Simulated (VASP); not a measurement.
# Mg2Ga2O3 in VASP: notebook, part 2 of 2

VASP 6.6.1. The steps go on from the part before.

## Step 3: Single point, PBE

This run uses another cell than the first one, of 14.02 Å³/atom.

Input file INCAR:

```
PREC = Accurate
ENCUT = 600
EDIFF = 1E-6
ISMEAR = 0
SIGMA = 0.15
LREAL = False
LASPH = True
NELM = 120
ALGO = Normal
ISIF = 2
LWAVE = False
LCHARG = False
GGA = PE
NBANDS = 33
GGA_COMPAT = False
```

Input file KPOINTS:

```
regular mesh
0
Gamma
  3 3 3
```

Input file POSCAR:

```
Mg2Ga2O3
1.0
    4.0301977608     -3.0925952977      0.4709224074
    4.0301977608      3.0925952977      0.4709224074
   -0.4554945614      0.0000000000      3.8826458122
Mg Ga O
2 2 3
Direct
    0.0000000000      0.5000000000      0.5000000000
    0.5000000000      0.0000000000      0.5000000000
    0.7068324565      0.2931675435      0.0000000000
    0.2931675435      0.7068324565      0.0000000000
    0.0000000000      0.0000000000      0.5000000000
    0.0000000000      0.5000000000      0.0000000000
    0.5000000000      0.0000000000      0.0000000000
```

Potentials or basis: VASP PAW PBE potentials, release 64 (Mg, Ga_d, O).

Launch:

```console
> cat potpaw_PBE.64/Mg/POTCAR potpaw_PBE.64/Ga_d/POTCAR potpaw_PBE.64/O/POTCAR > POTCAR
> mpirun -np 1 vasp_std > vasp.out
```

OUTCAR:

```text
PREC = Accurate
   ENCUT = 600
   EDIFF = 1E-6
   ISMEAR = 0
   LREAL = False
   LASPH = True
   NELM = 120
   ISIF = 2
   GGA = PE

 ion  position               nearest neighbor table
   1  0.000  0.500  0.500-   6 1.95   6 1.95   5 2.55   5 2.55   4 2.83   3 2.83   3 2.83   4 2.83
                             2 3.09   2 3.09
   2  0.500  0.000  0.500-   7 1.95   7 1.95   5 2.55   5 2.55   3 2.83   4 2.83   3 2.83   4 2.83
                             1 3.09   1 3.09
   3  0.707  0.293  0.000-   6 2.05   7 2.05   4 2.56   1 2.83   2 2.83   1 2.83   2 2.83
   4  0.293  0.707  0.000-   6 2.05   7 2.05   3 2.56   2 2.83   1 2.83   1 2.83   2 2.83
   5  0.000  0.000  0.500-   1 2.55   2 2.55   1 2.55   2 2.55
   6  0.000  0.500  0.000-   1 1.95   1 1.95   4 2.05   3 2.05
   7  0.500  0.000  0.000-   2 1.95   2 1.95   4 2.05   3 2.05

  LATTYP: Found a base centered monoclinic cell.
 ALAT       =     8.1152355246
 B/A-ratio  =     0.7621701892
 C/A-ratio  =     0.4817201897
 COS(beta)  =    -0.0004607297

  Lattice vectors:

 A1 = (   4.0301977608,  -3.0925952977,   0.4709224074)
 A2 = (   4.0301977608,   3.0925952977,   0.4709224074)
 A3 = (  -0.4554945614,   0.0000000000,   3.8826458122)

Analysis of symmetry for initial positions (statically):
=====================================================================
 Subroutine PRICEL returns:
 Original cell was already a primitive cell.

 Routine SETGRP: Setting up the symmetry group for a
 base centered monoclinic supercell.

 Subroutine GETGRP returns: Found  4 space group operations
 (whereof  4 operations were pure point group operations)
 out of a pool of  4 trial point group operations.

The static configuration has the point symmetry C_2h.

Analysis of symmetry for dynamics (positions and initial velocities):
=====================================================================
 Subroutine PRICEL returns:
 Original cell was already a primitive cell.

 Routine SETGRP: Setting up the symmetry group for a
 base centered monoclinic supercell.

 Subroutine GETGRP returns: Found  4 space group operations
 (whereof  4 operations were pure point group operations)
 out of a pool of  4 trial point group operations.

The dynamic configuration has the point symmetry C_2h.

 Subroutine INISYM returns: Found  4 space group operations
 (whereof  4 operations are pure point group operations),
 and found     1 'primitive' translations

----------------------------------------------------------------------------------------

                                     Primitive cell

  volume of cell :      98.1116

  direct lattice vectors                    reciprocal lattice vectors
     4.030197761 -3.092595298  0.470922407     0.122385711 -0.161676505  0.014357742
     4.030197761  3.092595298  0.470922407     0.122385711  0.161676505  0.014357742
    -0.455494561  0.000000000  3.882645812    -0.029688092  0.000000000  0.254073455

  length of vectors
     5.101804346  5.101804346  3.909272797     0.203282314  0.203282314  0.255802078

  position of ions in fractional coordinates (direct lattice)
     1.000000000  0.500000000  0.500000000
[... 47 lines left out ...]
  0.333333  0.333333 -0.000000      2.000000
 -0.333333  0.333333  0.000000      2.000000
 -0.000000 -0.000000  0.333333      2.000000
  0.333333 -0.000000  0.333333      4.000000
 -0.333333  0.000000  0.333333      4.000000
  0.333333  0.333333  0.333333      2.000000
 -0.333333  0.333333  0.333333      4.000000
 -0.333333 -0.333333  0.333333      2.000000
   k-points           NKPTS =     10   k-points in BZ     NKDIM =     10   number of bands    NBANDS=     33
   number of dos      NEDOS =    301   number of ions     NIONS =      7
   total plane-waves  NPLWV =  56448
   dimension x,y,z NGX =    42 NGY =   42 NGZ =   32
   dimension x,y,z NGXF=    84 NGYF=   84 NGZF=   64
   ions per type =               2   2   3
   NGX,Y,Z   is equivalent  to a cutoff of  13.69, 13.69, 13.61 a.u.
   NGXF,Y,Z  is equivalent  to a cutoff of  27.37, 27.37, 27.22 a.u.
 SYSTEM =  unknown system
   PREC   = accura    normal or accurate (medium, high low for compatibility)
   ISTART =      0    job   : 0-new  1-cont  2-samecut
   ICHARG =      2    charge: 1-file 2-atom 10-const
   ISPIN  =      1    spin polarized calculation?
   LNONCOLLINEAR =      F non collinear calculations
   LSORBIT =      F    spin-orbit coupling
   LASPH  =      T    aspherical Exc in radial PAW
   ENCUT  =  600.0 eV  44.10 Ry    6.64 a.u.  10.19 10.19  7.81*2*pi/ulx,y,z
   NELM   =    120;   NELMIN=  2; NELMDL= -5     # of ELM steps
   EDIFF  = 0.1E-05   stopping-criterion for ELM
   LREAL  =      F    real-space projection
   EDIFFG = 0.1E-04   stopping-criterion for IOM
   NSW    =      0    number of steps for IOM
   IBRION =     -1    ionic relax: 0-MD 1-quasi-New 2-CG
   NFREE  =      0    steps in history (QN), initial steepest desc. (CG)
   ISIF   =      2    stress and relaxation
   ISYM   =      2    0-nonsym 1-usesym 2-fastsym
   POTIM  = 0.5000    time-step for ionic-motion
   TEBEG  =    0.0;   TEEND  =   0.0 temperature during run
   PSTRESS=    0.0 pullay stress
   NELECT =      48.0000    total number of electrons
   NUPDOWN=      -1.0000    fix difference up-down
   EMIN   =  10.00;   EMAX   =-10.00  energy-range for DOS
   EFERMI =   0.00;   METHOD = LEGACY
   ISMEAR =     0;   SIGMA  =   0.15  broadening in eV -4-tet -1-fermi 0-gaus
   EFERMI_NEDOS =   21; number of points for ismear=-14 and -15
   IALGO  =     38    algorithm
   IMIX   =      4    mixing-type and parameters
     AMIX     =   0.40;   BMIX     =  1.00
     AMIX_MAG =   1.60;   BMIX_MAG =  1.00
  volume/ion in A,a.u.               =      14.02        94.58
  Fermi-wavevector in a.u.,A,eV,Ry     =   1.289977  2.437702 22.640636  1.664040
  Thomas-Fermi vector in A             =   2.421837
   LORBIT       =      0    0 simple, 1 ext, 2 COOP (PROOUT), +10 PAW based schemes
   GGA     = PE    functional components
   LHFCALC =     F    Hartree Fock is set to
   AEXX    =    0.0000 exact exchange contribution
   IVDW    =     0    specifies the selected vdW correction
   LEPSILON=     F    determine dielectric tensor
   LRPA    =     F    only Hartree local field effects (RPA)
 non-spin polarized calculation
 Gauss-broadening in eV      SIGMA  =   0.15
  energy-cutoff  :      600.00
  volume of cell :       98.11
 maximum number of plane-waves:      3284
 NGX is ok and might be reduce to    42

 number of electron      48.0000007 magnetization

 Free energy of the ion-electron system (eV)
  ---------------------------------------------------
  ext. energy  EPLUGINS =         0.00000000
  ---------------------------------------------------
  free energy    TOTEN  =       -31.45369224 eV

  energy without entropy =      -31.43958303  energy(sigma->0) =      -31.44663764

 E-fermi :   4.2638     XC(G=0): -10.1762

 val. band max:        4.1420347477   @ k =   0.3333  -0.0000   0.3333
 cond. band min:       4.4987612649   @ k =   0.3333   0.3333  -0.0000
 fundamental gap:      0.3567265172
 Fermi energy:         4.2638493397

 k-point     1 :       0.0000    0.0000    0.0000
  band No.  band energies     occupation
      1     -15.2474      2.00000
      2     -14.6376      2.00000
      3     -13.1511      2.00000
      4     -10.7718      2.00000
      5     -10.7019      2.00000
      6     -10.6633      2.00000
[... 349 lines left out ...]
     32      12.5139      0.00000
     33      13.6015      0.00000

------------------------ aborting loop because EDIFF is reached ----------------------------------------

  FORCE on cell =-STRESS in cart. coord.  units (eV):
  Direction    XX          YY          ZZ          XY          YZ          ZX
  --------------------------------------------------------------------------------------
  -------------------------------------------------------------------------------------
  Total        0.2912461     -0.1644947     -0.3379299      0.0000000      0.0000000      0.0937037
  in kB        4.7560952     -2.6862242     -5.5184487      0.0000000      0.0000000      1.5301972
  external PRESSURE =      -1.1495259 kB  Pullay stress =       0.0000000 kB

 VOLUME and BASIS-vectors are now :
 -----------------------------------------------------------------------------
  energy-cutoff  :      600.00
  volume of cell :       98.11
      direct lattice vectors                 reciprocal lattice vectors
     4.030197761 -3.092595298  0.470922407     0.122385711 -0.161676505  0.014357742
     4.030197761  3.092595298  0.470922407     0.122385711  0.161676505  0.014357742
    -0.455494561  0.000000000  3.882645812    -0.029688092  0.000000000  0.254073455

 POSITION                                       TOTAL-FORCE (eV/Angst)
 -----------------------------------------------------------------------------------
      1.78735      1.54630      2.17678         0.000000     -0.000000     -0.000000
      1.78735     -1.54630      2.17678         0.000000     -0.000000     -0.000000
      4.03020     -1.27930      0.47092        -0.000000     -0.006760      0.000000
      4.03020      1.27930      0.47092         0.000000      0.006760      0.000000
     -0.22775      0.00000      1.94132         0.000000     -0.000000     -0.000000
      2.01510      1.54630      0.23546         0.000000     -0.000000     -0.000000
      2.01510     -1.54630      0.23546         0.000000     -0.000000     -0.000000
 -----------------------------------------------------------------------------------
    total drift:                                0.000000      0.000000      0.000000

  FREE ENERGIE OF THE ION-ELECTRON SYSTEM (eV)
  ---------------------------------------------------
  free  energy   TOTEN  =       -31.4536922421 eV

  energy  without entropy=      -31.4395830299  energy(sigma->0) =      -31.44663764
```

It took 42 s on 1 thread of Intel Xeon 8481C, shared host; peak memory 0.24 GiB.

What came out:

```
Free energy            : -31.4537 eV
Pressure               : -0.1 GPa
Largest force          : 0.007 eV/Å
Band gap on the k mesh : zero (bands 24 and 25 overlap by 0.81 eV)
```

Forces on the atoms (eV/Å):
```
Mg   0.000  0.000  0.000
Mg   0.000  0.000  0.000
Ga   0.000 -0.007  0.000
Ga   0.000  0.007  0.000
O    0.000  0.000  0.000
O    0.000  0.000  0.000
O    0.000  0.000  0.000
```

Caveat: the k points lie up to 0.54 Å⁻¹ apart, too coarse for converged energies and pressures of a metal.

The gap in the log of VASP goes by the Fermi energy; the results here count the filled bands.